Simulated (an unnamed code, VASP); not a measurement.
One calculation of As, two programs

```
As
1.0
     5.27891    0.00000    0.00000
    -2.63945    4.57167    0.00000
     0.00000    0.00000   10.25541
As
4
Direct
  0.33333 0.66667 0.32432
  0.33333 0.66667 0.17568
  0.66667 0.33333 0.82432
  0.66667 0.33333 0.67568
```

Alike in both runs: task relaxation of cell and atoms; functional PBE; dispersion D3(BJ); k mesh 6 × 6 × 2; occupations gaussian, width 0.1 eV; no spin polarisation.

|  | VASP | unnamed code |
| --- | --- | --- |
| version | VASP 6.6.1 | unnamed code |
| potentials or method | VASP PAW PBE potentials, release 64 (As), cutoff 600 eV | scalar-relativistic, plane waves, PAW |
| valence electrons in the cell | 20 | 60 |

The unnamed code gave:

```
gap on the k mesh at the Fermi level, each at its own relaxed structure (eV) : none
relaxed volume (Å³/atom)                                                     : 26.95
relaxed cell length with the largest relative difference (Å)                 : 9.500
```

Question: Estimate VASP's values.

Answer: gap on the k mesh at the Fermi level, each at its own relaxed structure (eV): none; relaxed volume (Å³/atom): 24.47; relaxed cell length with the largest relative difference (Å): 5.808.

A gap of «none» marks a metal or a gap that the smearing closes. One of these differences is far larger than is usual between the two programs; its cause wasn't traced. VASP's potentials hold 20 valence electrons a cell and the unnamed code's 60, so a difference there can come from the potentials and not from the codes.

Noted on VASP's run: the volume moved by over 15 %.

How long it took:

|  | VASP | unnamed code |
| --- | --- | --- |
| wall time | not given | 92 s |
| run on | 1 core | 1 thread |
| processor | Intel Xeon Platinum 8124M (Skylake/Cascade Lake) | Arm Neoverse V2 |
| launch command | `mpirun -np 1 vasp_std > vasp.out` | `dft run input.yaml --threads 1 --pin off --max-ram 2560MiB --backend cpu --events-out ev --progress --plain --runs-dir out` |

Each time is that of a single run on a host shared with other jobs, which can slow it. The unnamed code's time covers its whole relaxation, of 19 steps. The unnamed code was a development build.
